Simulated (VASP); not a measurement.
Ce:

```
CELL_PARAMETERS angstrom
0.00000 2.58060 2.58060
2.58060 0.00000 2.58060
2.58060 2.58060 0.00000
ATOMIC_POSITIONS crystal
Ce 0.00000 0.00000 0.00000
```

Base run:

- Program: VASP 6.6.1
- Functional: LDA
- Potentials or basis: VASP PAW LDA potentials, release 64 (Ce)
- Cutoff: 500 eV
- k mesh: 10 × 10 × 10
- Occupations: fermi-dirac, width 0.1 eV
- Spin: no spin polarisation

Its results: pressure -9.2 GPa.

Problem. The run is repeated on the same cell with these changes: spin from no spin polarisation to collinear spin, ferromagnetic start; further incar settings from ALGO = Normal; EDIFF = 1e-06; NBANDS = 12 to ALGO = Normal; EDIFF = 1e-06; NBANDS = 16. What comes out?

Solution. Pressure -8.7 GPa; net moment 0.58 μB per cell; site moments Ce +0.51 μB.

Caveats: the cell stands under tension; the magnetic or orbital state may not be the lowest (at least some runs).

Timing: of two timed runs behind this (LDA single point), the shorter needed 49 s of wall time and the longer 2.8 min, on one MPI rank of Intel Xeon 8481C. Launch command: `mpirun -np 1 vasp_std > vasp.out`. The hosts were shared with other jobs, which can slow a run.
